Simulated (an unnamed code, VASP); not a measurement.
**ZrS: VASP beside the unnamed code**

File INCAR:

```
SYSTEM = ZrS
PREC     = Accurate       ! precision mode
ENCUT    = 520            ! plane-wave cutoff, eV
EDIFF    = 1E-7           ! SCF threshold, eV
ISMEAR   = 0              ! smearing method
SIGMA    = 0.15           ! smearing width, eV
LREAL    = .FALSE.        ! projectors in reciprocal space
LASPH    = .TRUE.         ! aspherical terms in the spheres
NELM     = 80             ! most SCF steps
ALGO     = Normal         ! electronic algorithm
ISIF     = 2              ! what is computed and relaxed
LWAVE    = .FALSE.        ! write WAVECAR
LCHARG   = .FALSE.        ! write CHGCAR
GGA      = PS             ! functional
NBANDS   = 16             ! bands
```

KPOINTS

```
regular mesh
0
G
  16 16 16
  0 0 0
```

POSCAR

```
ZrS
1.0
    0.0000000000      2.5574137477      2.7040203745
    2.4886959280      0.0000000000      2.7040203745
    2.4886959280      2.5574137477      0.0000000000
Zr S
1 1
Direct
    0.0000000000      0.0000000000      0.0000000000
    0.5000000000      0.5000000000      0.5000000000
```

Input for the unnamed code:

```yaml
crystal:
  lattice:
    - [0.0, 2.5574137477, 2.7040203745]
    - [2.488695928, 0.0, 2.7040203745]
    - [2.488695928, 2.5574137477, 0.0]
  atoms:
    - { symbol: Zr, position: [0.0, 0.0, 0.0] }
    - { symbol: S, position: [0.5, 0.5, 0.5] }
basis:
  ecutwfc: 420
kpoints:
  mp_grid: { grid: [16, 16, 16] }
hamiltonian:
  xc: pbesol
  pseudopotentials: { kind: paw, paw: { folder: soft_1 } }
scf:
  occupations: { method: gaussian, width: 0.15 }
output:
  forces: true
  stress: true
  eigenvalues: true
```

Change from the starting cell: strain +e along x and -e along y -0.0133, strain +e along z and -e/2 along x and y +0.0467.

Alike in both runs: task single point; functional PBEsol; k mesh 16 × 16 × 16; occupations gaussian, width 0.15 eV; no spin polarisation.

```csv
,VASP,unnamed code
version,VASP 6.6.1,unnamed code
potentials or method,"VASP PAW PBE potentials, release 64 (Zr_sv, S)","scalar-relativistic, plane waves, PAW"
plane-wave cutoff (eV),520,420
valence electrons in the cell,18,18
```

|  | VASP | unnamed code | unnamed code less VASP |
| --- | --- | --- | --- |
| gap on the k mesh at the Fermi level (eV) | none | none | - |
| pressure (GPa) | 2.6 | 2.4 | -0.17 |
| traceless stress, the component that is largest in VASP (GPa) | -12.62 | -12.54 | +0.076 |

VASP's potentials were made for PBE, not for PBEsol, and the unnamed code warns of the same on its side. A gap of «none» marks a metal or a gap that the smearing closes. With one functional, cell and mesh, what is left measures potentials, basis and numerics.

Time and hardware:

|  | VASP | unnamed code |
| --- | --- | --- |
| wall time | not given | 34 s |
| run on | 1 core | 1 thread |
| processor | Intel Xeon 6975P-C (Granite Rapids) | Arm Neoverse N1 |
| launch command | `mpirun -np 1 vasp_std > vasp.out` | `dft run input.yaml --threads 1 --pin off --max-ram 2048MiB --backend cpu --events-out ev --progress --plain --runs-dir out` |

Each run was timed once on a shared host, so it is rough. A run may also have computed things that aren't shown. The unnamed code was a development build. These times show the scale of the cost.
